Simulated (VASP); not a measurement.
The system is GeSe5.

```xyz
6
Lattice="3.2933 0.0000 0.0000 -1.6466 2.8521 0.0000 0.0000 0.0000 16.0078" Properties=species:S:1:pos:R:3 pbc="T T T"
Ge    0.0000    0.0000    0.0000
Se    1.6466    0.9507   13.3719
Se    0.0000    0.0000   10.6875
Se    1.6466    0.9507    8.0039
Se    0.0000    0.0000    5.3203
Se    1.6466    0.9507    2.6360
```

The cell was generated, and may not be a known phase.

| Item | Value |
| --- | --- |
| Program | VASP 6.6.1 |
| Task | relaxation of cell and atoms |
| Functional | PBE |
| Potentials or basis | VASP PAW PBE potentials, release 64 (Ge_d, Se) |
| Cutoff | 500 eV |
| k mesh | 6 × 6 × 1 |
| Occupations | gaussian, width 0.2 eV |
| Spin | no spin polarisation |

At the start: pressure -8.5 GPa; volume 25.06 Å³/atom.

Problem. How do energy, volume and symmetry change on relaxing?

Solution. Over 23 steps the energy falls by 419.3 meV/atom and the volume is 23.28 Å³/atom (-7.1 %); space group P-6m2 (No. 187, to 0.1 Å) before and after.

The path:
| step | energy change (eV) | largest force (eV/Å) | pressure (GPa) | volume (Å³) |
| --- | --- | --- | --- | --- |
| 1 | 0.0000 | 0.4889 | -8.46 | 150.36 |
| 2 | -0.9849 | 0.6257 | -0.47 | 123.34 |
| 3 | -0.9927 | 0.6215 | 0.63 | 121.32 |
| 4 | -1.1367 | 0.5348 | 1.04 | 120.57 |
| 5 | -1.3957 | 0.6508 | 4.36 | 118.24 |
| 6 | -1.1611 | 1.9520 | 18.41 | 111.46 |
| 7 | -1.5603 | 0.4472 | 8.60 | 115.94 |
| 8 | -1.5704 | 0.4267 | 11.60 | 114.48 |
| 9 | -1.6012 | 0.5004 | 11.61 | 114.76 |
| 10 | -1.6716 | 0.7454 | 11.74 | 115.58 |
| 11 | -1.7481 | 1.2672 | 12.03 | 117.14 |
| 12 | -1.6255 | 2.0114 | 13.19 | 119.88 |
| 13 | -1.7450 | 1.6034 | 12.30 | 118.41 |
| 14 | -1.8839 | 1.4745 | 10.69 | 120.45 |
| 15 | -2.1990 | 1.1127 | 6.49 | 126.72 |
| 16 | -2.4532 | 0.5095 | 0.31 | 139.84 |
| 17 | -2.4553 | 0.4590 | -0.11 | 141.08 |
| 18 | -2.4553 | 0.4397 | -0.27 | 141.55 |
| 19 | -2.4622 | 0.4156 | -0.27 | 141.44 |
| 20 | -2.4805 | 0.3435 | -0.23 | 141.09 |
| 21 | -2.5059 | 0.1982 | -0.07 | 140.41 |
| 22 | -2.5087 | 0.2129 | 0.38 | 139.04 |
| 23 | -2.5156 | 0.0489 | 0.15 | 139.67 |

Final structure:
```yaml
crystal:
  lattice:
    - [3.71559, 0.00000, 0.00000]
    - [-1.85779, 3.21779, 0.00000]
    - [0.00000, 0.00000, 11.68222]
  atoms:
    - { symbol: Ge, position: [0.00000, 0.00000, 0.00000] }
    - { symbol: Se, position: [0.66667, 0.33333, 0.85941] }
    - { symbol: Se, position: [0.00000, 0.00000, 0.65080] }
    - { symbol: Se, position: [0.66667, 0.33333, 0.50000] }
    - { symbol: Se, position: [0.00000, 0.00000, 0.34920] }
    - { symbol: Se, position: [0.66667, 0.33333, 0.14059] }
```

Caveat: the k points lie up to 0.54 Å⁻¹ apart in the final cell, too coarse for converged energies and pressures of a metal; a cell axis changed by over 15 % at a fixed basis, so the end point is rough; the relaxation stopped at a loose force limit of 0.08 eV/Å, so its end isn't a converged minimum.

Time and hardware: the PBE cell relaxation behind this (6 atoms in its input) took 11 min (wall time) on one MPI rank of Intel Xeon (Emerald Rapids). Launch command: `mpirun -np 1 vasp_std > vasp.out`. The host was shared with other jobs, which can slow a run.
